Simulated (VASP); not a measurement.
# KTaO3 (Pm-3m) in VASP: single point with PBE+D3(BJ)

Aim: the single point of KTaO3 with PBE+D3(BJ).

All numbers are computed with VASP 6.6.1; they aren't measurements. Logs are shortened: lines on timing, memory, paths and dates and some standing lists are left out, and cuts for length are marked.

## 1. The cell of the first run

Symmetry: Pm-3m, No. 221, cubic system. Conventional cell: a = 3.967 Å, b = 3.967 Å, c = 3.967 Å, α = 90.00°, β = 90.00°, γ = 90.00°. K (site symmetry m-3m) has 12 O at 2.81 Å and 8 Ta at 3.44 Å within 3.7 Å. Ta (site symmetry m-3m) has 6 O at 1.98 Å within 2.6 Å. O (site symmetry 4/mmm) has 2 Ta at 1.98 Å within 2.6 Å.

## 2. Single point, PBE+D3(BJ)

Contents of INCAR:

```
SYSTEM = KTaO3
  PREC = Accurate
  ENCUT = 520
  EDIFF = 1E-6
  ISMEAR = 0
  SIGMA = 0.05
  LREAL = .False.
  LASPH = .True.
  NELM = 80
  ALGO = Normal
  ISIF = 2
  LWAVE = .False.
  LCHARG = .False.
  GGA = PE
  IVDW = 12
  NBANDS = 27
```

Contents of KPOINTS:

```
regular mesh
0
Gamma
  4 4 4
  0 0 0
```

Contents of POSCAR:

```
KTaO3
1.0
    3.9669831221      0.0000000000      0.0000000000
    0.0000000000      3.9669831221      0.0000000000
    0.0000000000      0.0000000000      3.9669831221
K Ta O
1 1 3
Direct
    0.0000000000      0.0000000000      0.0000000000
    0.5000000000      0.5000000000      0.5000000000
    0.5000000000      0.5000000000      0.0000000000
    0.5000000000      0.0000000000      0.5000000000
    0.0000000000      0.5000000000      0.5000000000
```

Potentials or basis: VASP PAW PBE potentials, release 64 (K_sv, Ta_pv, O).

Run with:

```bash
> cat potpaw_PBE.64/K_sv/POTCAR potpaw_PBE.64/Ta_pv/POTCAR potpaw_PBE.64/O/POTCAR > POTCAR
> mpirun -np 1 vasp_std > vasp.out
```

OUTCAR:

```text
SYSTEM = KTaO3
   PREC = Accurate
   ENCUT = 520
   EDIFF = 1E-6
   ISMEAR = 0
   LREAL = .False.
   LASPH = .True.
   NELM = 80
   ISIF = 2
   GGA = PE
   IVDW = 12
 IVDW          = 12

 ion  position               nearest neighbor table
   1  0.000  0.000  0.000-   3 2.81   4 2.81   5 2.81   4 2.81   5 2.81   3 2.81   5 2.81   5 2.81
                             3 2.81   4 2.81   4 2.81   3 2.81   2 3.44   2 3.44   2 3.44   2 3.44
   2  0.500  0.500  0.500-   3 1.98   4 1.98   5 1.98   3 1.98   4 1.98   5 1.98   1 3.44   1 3.44
                             1 3.44   1 3.44   1 3.44   1 3.44   1 3.44   1 3.44
   3  0.500  0.500  0.000-   2 1.98   2 1.98   1 2.81   1 2.81   1 2.81   1 2.81
   4  0.500  0.000  0.500-   2 1.98   2 1.98   1 2.81   1 2.81   1 2.81   1 2.81
   5  0.000  0.500  0.500-   2 1.98   2 1.98   1 2.81   1 2.81   1 2.81   1 2.81

  LATTYP: Found a simple cubic cell.
 ALAT       =     3.9669831221

  Lattice vectors:

 A1 = (   3.9669831221,   0.0000000000,   0.0000000000)
 A2 = (   0.0000000000,   3.9669831221,   0.0000000000)
 A3 = (   0.0000000000,   0.0000000000,   3.9669831221)

Analysis of symmetry for initial positions (statically):
=====================================================================
 Subroutine PRICEL returns:
 Original cell was already a primitive cell.

 Routine SETGRP: Setting up the symmetry group for a
 simple cubic supercell.

 Subroutine GETGRP returns: Found 48 space group operations
 (whereof 48 operations were pure point group operations)
 out of a pool of 48 trial point group operations.

The static configuration has the point symmetry O_h .

Analysis of symmetry for dynamics (positions and initial velocities):
=====================================================================
 Subroutine PRICEL returns:
 Original cell was already a primitive cell.

 Routine SETGRP: Setting up the symmetry group for a
 simple cubic supercell.

 Subroutine GETGRP returns: Found 48 space group operations
 (whereof 48 operations were pure point group operations)
 out of a pool of 48 trial point group operations.

The dynamic configuration has the point symmetry O_h .

 Subroutine INISYM returns: Found 48 space group operations
 (whereof 48 operations are pure point group operations),
 and found     1 'primitive' translations

----------------------------------------------------------------------------------------

                                     Primitive cell

  volume of cell :      62.4282

  direct lattice vectors                    reciprocal lattice vectors
     3.966983122  0.000000000  0.000000000     0.252080730  0.000000000  0.000000000
     0.000000000  3.966983122  0.000000000     0.000000000  0.252080730  0.000000000
     0.000000000  0.000000000  3.966983122     0.000000000  0.000000000  0.252080730

  length of vectors
     3.966983122  3.966983122  3.966983122     0.252080730  0.252080730  0.252080730

  position of ions in fractional coordinates (direct lattice)
     0.000000000  0.000000000  0.000000000
     0.500000000  0.500000000  0.500000000
     0.500000000  0.500000000  0.000000000
     0.500000000  0.000000000  0.500000000
     0.000000000  0.500000000  0.500000000

  ion indices of the primitive-cell ions
   primitive index   ion index
                 1           1
                 2           2
                 3           3
                 4           4
                 5           5

----------------------------------------------------------------------------------------

 KPOINTS: regular mesh

Automatic generation of k-mesh.
 Grid dimensions read from file:
 generate k-points for:    4    4    4

 Generating k-lattice:

  Cartesian coordinates                     Fractional coordinates (reciprocal lattice)
     0.063020182  0.000000000  0.000000000     0.250000000  0.000000000  0.000000000
     0.000000000  0.063020182  0.000000000     0.000000000  0.250000000  0.000000000
     0.000000000  0.000000000  0.063020182     0.000000000  0.000000000  0.250000000

  Length of vectors
     0.063020182  0.063020182  0.063020182

  Shift w.r.t. Gamma in fractional coordinates (k-lattice)
     0.000000000  0.000000000  0.000000000

 Subroutine IBZKPT returns following result:
 ===========================================

 Found     10 irreducible k-points:

 Following reciprocal coordinates:
            Coordinates               Weight
  0.000000  0.000000  0.000000      1.000000
  0.250000  0.000000  0.000000      6.000000
  0.500000  0.000000  0.000000      3.000000
  0.250000  0.250000  0.000000     12.000000
  0.500000  0.250000  0.000000     12.000000
  0.500000  0.500000  0.000000      3.000000
  0.250000  0.250000  0.250000      8.000000
  0.500000  0.250000  0.250000     12.000000
  0.500000  0.500000  0.250000      6.000000
  0.500000  0.500000  0.500000      1.000000
   k-points           NKPTS =     10   k-points in BZ     NKDIM =     10   number of bands    NBANDS=     27
   number of dos      NEDOS =    301   number of ions     NIONS =      5
   total plane-waves  NPLWV =  27000
   dimension x,y,z NGX =    30 NGY =   30 NGZ =   30
   dimension x,y,z NGXF=    60 NGYF=   60 NGZF=   60
   ions per type =               1   1   3
   NGX,Y,Z   is equivalent  to a cutoff of  12.57, 12.57, 12.57 a.u.
   NGXF,Y,Z  is equivalent  to a cutoff of  25.14, 25.14, 25.14 a.u.
 SYSTEM =  KTaO3
   PREC   = accura    normal or accurate (medium, high low for compatibility)
   ISTART =      0    job   : 0-new  1-cont  2-samecut
   ICHARG =      2    charge: 1-file 2-atom 10-const
   ISPIN  =      1    spin polarized calculation?
   LNONCOLLINEAR =      F non collinear calculations
   LSORBIT =      F    spin-orbit coupling
   LASPH  =      T    aspherical Exc in radial PAW
   ENCUT  =  520.0 eV  38.22 Ry    6.18 a.u.   7.38  7.38  7.38*2*pi/ulx,y,z
   NELM   =     80;   NELMIN=  2; NELMDL= -5     # of ELM steps
   EDIFF  = 0.1E-05   stopping-criterion for ELM
   LREAL  =      F    real-space projection
   EDIFFG = 0.1E-04   stopping-criterion for IOM
   NSW    =      0    number of steps for IOM
   IBRION =     -1    ionic relax: 0-MD 1-quasi-New 2-CG
   NFREE  =      0    steps in history (QN), initial steepest desc. (CG)
   ISIF   =      2    stress and relaxation
   ISYM   =      2    0-nonsym 1-usesym 2-fastsym
   POTIM  = 0.5000    time-step for ionic-motion
   TEBEG  =    0.0;   TEEND  =   0.0 temperature during run
   PSTRESS=    0.0 pullay stress
   NELECT =      38.0000    total number of electrons
   NUPDOWN=      -1.0000    fix difference up-down
   EMIN   =  10.00;   EMAX   =-10.00  energy-range for DOS
   EFERMI =   0.00;   METHOD = LEGACY
   ISMEAR =     0;   SIGMA  =   0.05  broadening in eV -4-tet -1-fermi 0-gaus
   EFERMI_NEDOS =   21; number of points for ismear=-14 and -15
   IALGO  =     38    algorithm
   IMIX   =      4    mixing-type and parameters
     AMIX     =   0.40;   BMIX     =  1.00
     AMIX_MAG =   1.60;   BMIX_MAG =  1.00
  volume/ion in A,a.u.               =      12.49        84.26
  Fermi-wavevector in a.u.,A,eV,Ry     =   1.387423  2.621850 26.190448  1.924944
  Thomas-Fermi vector in A             =   2.511646
   LORBIT       =      0    0 simple, 1 ext, 2 COOP (PROOUT), +10 PAW based schemes
   GGA     = PE    functional components
   LHFCALC =     F    Hartree Fock is set to
   AEXX    =    0.0000 exact exchange contribution
   IVDW    =    12    specifies the selected vdW correction
   LEPSILON=     F    determine dielectric tensor
   LRPA    =     F    only Hartree local field effects (RPA)
 non-spin polarized calculation
 Gauss-broadening in eV      SIGMA  =   0.05
  energy-cutoff  :      520.00
  volume of cell :       62.43
 maximum number of plane-waves:      1743
 NGX is ok and might be reduce to    30
   NGX = 15   NGY = 15   NGZ = 15

 number of electron      37.9999978 magnetization

 Free energy of the ion-electron system (eV)
  ---------------------------------------------------
  ext. energy  EPLUGINS =         0.00000000
  ---------------------------------------------------
  free energy    TOTEN  =       -40.95345681 eV

  energy without entropy =      -40.95345681  energy(sigma->0) =      -40.95345681

 E-fermi :   2.2009     XC(G=0): -10.9579

 val. band max:        1.9201109076   @ k =   0.5000   0.5000   0.5000
 cond. band min:       4.1130140048   @ k =   0.0000   0.0000   0.0000
 fundamental gap:      2.1929030971
 Fermi energy:         2.2008530497

 k-point     1 :       0.0000    0.0000    0.0000
  band No.  band energies     occupation
      1     -32.1579      2.00000
      2     -32.1579      2.00000
      3     -32.1579      2.00000
      4     -25.3939      2.00000
      5     -15.6923      2.00000
      6     -14.9813      2.00000
[... 19 lines left out ...]
     26       9.9769      0.00000
     27       9.9769      0.00000

 k-point     2 :       0.2500    0.0000    0.0000
  band No.  band energies     occupation
      1     -32.2073      2.00000
      2     -32.1560      2.00000
      3     -32.1560      2.00000
      4     -25.3785      2.00000
      5     -15.5933      2.00000
      6     -14.9688      2.00000
[... 19 lines left out ...]
     26      10.6869      0.00000
     27      11.1844      0.00000

 k-point     3 :       0.5000    0.0000    0.0000
  band No.  band energies     occupation
      1     -32.2558      2.00000
      2     -32.1541      2.00000
      3     -32.1541      2.00000
      4     -25.3633      2.00000
      5     -15.5953      2.00000
      6     -14.9565      2.00000
[... 19 lines left out ...]
     26      11.4633      0.00000
     27      12.4076      0.00000

 k-point     4 :       0.2500    0.2500    0.0000
  band No.  band energies     occupation
      1     -32.2055      2.00000
      2     -32.2046      2.00000
      3     -32.1541      2.00000
      4     -25.3671      2.00000
      5     -15.3986      2.00000
      6     -14.6772      2.00000
[... 19 lines left out ...]
     26      11.3891      0.00000
     27      12.0583      0.00000

 k-point     5 :       0.5000    0.2500    0.0000
  band No.  band energies     occupation
      1     -32.2533      2.00000
      2     -32.2028      2.00000
      3     -32.1523      2.00000
      4     -25.3558      2.00000
      5     -15.3396      2.00000
      6     -14.6333      2.00000
[... 19 lines left out ...]
     26      12.1231      0.00000
     27      13.0255      0.00000

 k-point     6 :       0.5000    0.5000    0.0000
  band No.  band energies     occupation
      1     -32.2508      2.00000
      2     -32.2508      2.00000
      3     -32.1504      2.00000
      4     -25.3482      2.00000
      5     -15.2166      2.00000
      6     -14.0863      2.00000
[... 19 lines left out ...]
     26      13.8559      0.00000
     27      14.0271      0.00000

 k-point     7 :       0.2500    0.2500    0.2500
  band No.  band energies     occupation
      1     -32.2036      2.00000
      2     -32.2026      2.00000
      3     -32.2026      2.00000
      4     -25.3575      2.00000
      5     -15.0061      2.00000
      6     -14.5368      2.00000
[... 19 lines left out ...]
     26      12.1282      0.00000
     27      12.1282      0.00000

 k-point     8 :       0.5000    0.2500    0.2500
  band No.  band energies     occupation
      1     -32.2510      2.00000
      2     -32.2011      2.00000
      3     -32.2006      2.00000
      4     -25.3478      2.00000
      5     -14.8718      2.00000
      6     -14.5106      2.00000
[... 19 lines left out ...]
     26      12.4093      0.00000
     27      12.5595      0.00000

 k-point     9 :       0.5000    0.5000    0.2500
  band No.  band energies     occupation
      1     -32.2486      2.00000
      2     -32.2486      2.00000
      3     -32.1988      2.00000
      4     -25.3399      2.00000
      5     -14.6553      2.00000
      6     -14.0416      2.00000
[... 19 lines left out ...]
     26      12.8721      0.00000
     27      13.0031      0.00000

 k-point    10 :       0.5000    0.5000    0.5000
  band No.  band energies     occupation
      1     -32.2465      2.00000
      2     -32.2465      2.00000
      3     -32.2465      2.00000
      4     -25.3315      2.00000
      5     -13.9947      2.00000
      6     -13.9947      2.00000
[... 19 lines left out ...]
     26      12.8716      0.00000
     27      14.1531      0.00000

------------------------ aborting loop because EDIFF is reached ----------------------------------------

 Edisp (eV)   -1.20048

 E8    (eV) :    -0.5350

  FORCE on cell =-STRESS in cart. coord.  units (eV):
  Direction    XX          YY          ZZ          XY          YZ          ZX
  --------------------------------------------------------------------------------------
  -------------------------------------------------------------------------------------
  Total       2.54394     2.54394     2.54394    -0.00000    -0.00000     0.00000
  in kB      65.28845    65.28845    65.28845    -0.00000    -0.00000     0.00000
  external pressure =       65.29 kB  Pullay stress =        0.00 kB

 VOLUME and BASIS-vectors are now :
 -----------------------------------------------------------------------------
  energy-cutoff  :      520.00
  volume of cell :       62.43
      direct lattice vectors                 reciprocal lattice vectors
     3.966983122  0.000000000  0.000000000     0.252080730  0.000000000  0.000000000
     0.000000000  3.966983122  0.000000000     0.000000000  0.252080730  0.000000000
     0.000000000  0.000000000  3.966983122     0.000000000  0.000000000  0.252080730

 POSITION                                       TOTAL-FORCE (eV/Angst)
 -----------------------------------------------------------------------------------
      0.00000      0.00000      0.00000         0.000000      0.000000      0.000000
      1.98349      1.98349      1.98349         0.000000      0.000000      0.000000
      1.98349      1.98349      0.00000         0.000000      0.000000      0.000000
      1.98349      0.00000      1.98349         0.000000      0.000000      0.000000
      0.00000      1.98349      1.98349         0.000000      0.000000      0.000000
 -----------------------------------------------------------------------------------
    total drift:                                0.000000      0.000000     -0.000000

  FREE ENERGIE OF THE ION-ELECTRON SYSTEM (eV)
  ---------------------------------------------------
  free  energy   TOTEN  =       -42.1539403406 eV

  energy  without entropy=      -42.1539403406  energy(sigma->0) =      -42.15394034
```

It took 24 s on 1 thread of Intel Xeon Platinum 8259CL at 2.50GHz (Skylake/Cascade Lake), shared host; peak memory 0.18 GiB.

What came out:

| Item | Value |
| --- | --- |
| Free energy | -42.1539 eV |
| Pressure | 6.5 GPa |
| Band gap on the k mesh | 2.19 eV (least direct gap 2.81 eV) |
| Dispersion energy per atom | -0.240 eV |

Caveat: the cell stands under pressure; spin-orbit coupling is left out, which moves the levels of the heavy elements. A k mesh can miss the band edges.
